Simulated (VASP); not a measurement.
Runs of VASP 6.6.1 on Sb. Symmetry: Pm-3m, No. 221, cubic system. Conventional cell: a = 3.160 Å, b = 3.160 Å, c = 3.160 Å, α = 90.00°, β = 90.00°, γ = 90.00°. Sb (site symmetry m-3m) has 6 Sb at 3.16 Å within 4.2 Å. This isn't the form of Sb at room conditions, which is rhombohedral.

| level | k mesh | cutoff (eV) | second try | share of exact exchange | screening parameter | gap on the mesh (eV) | pressure (GPa) |
| --- | --- | --- | --- | --- | --- | --- | --- |
| r2SCAN0 | 5 × 5 × 5 | 500 | not_converged | 0.25 | - | none | -5.9 |
| PBEsol-based screened hybrid with 25 % exact exchange | 4 × 4 × 4 | 400 | - | 0.25 | 0.207 1/Å | none | (a) |
| r2SCAN-based global hybrid with 50 % exact exchange | 5 × 5 × 5 | 500 | not_converged | 0.5 | - | none | -9.7 |
| PBE-based screened hybrid with 25 % exact exchange | 4 × 4 × 4 | 400 | - | 0.25 | 0.3 1/Å | none | -5.9 |
| B3LYP | 4 × 4 × 4 | 400 | - | 0.2 | - | none | -2.1 |

Alike in all rows: task single point; potentials or basis VASP PAW PBE potentials, release 64 (Sb); no spin polarisation; cell as given; smearing fermi-dirac 0.05 eV.

Task: Estimate the missing entries.

Result: (a) -7.6.

Caveats: all runs use coarse meshes; the PAW data sets were made with another functional, which shifts forces and pressure a little; spin-orbit coupling is left out, which moves the levels of the heavy elements; an odd number of electrons without spin polarisation forces a metal; a magnetic or distorted state may lie lower.

A k mesh can miss the band edges, and the runs leave out spin-orbit coupling on Sb.

A gap of «none» marks levels without a gap at the run's occupations.

Run times: 5 timed runs behind this took 39 s to 2.9 min of wall time each (median 43 s), on 1 to 4 MPI ranks of various AMD EPYC and Intel Xeon processors. Among them: r2SCAN0 single point, 43 s on 4 MPI ranks; B3LYP single point, 45 s on one MPI rank. Launch command of the longest: `mpirun -np 4 vasp_std > vasp.out`. This isn't a like-for-like benchmark. The hosts were shared with other jobs.
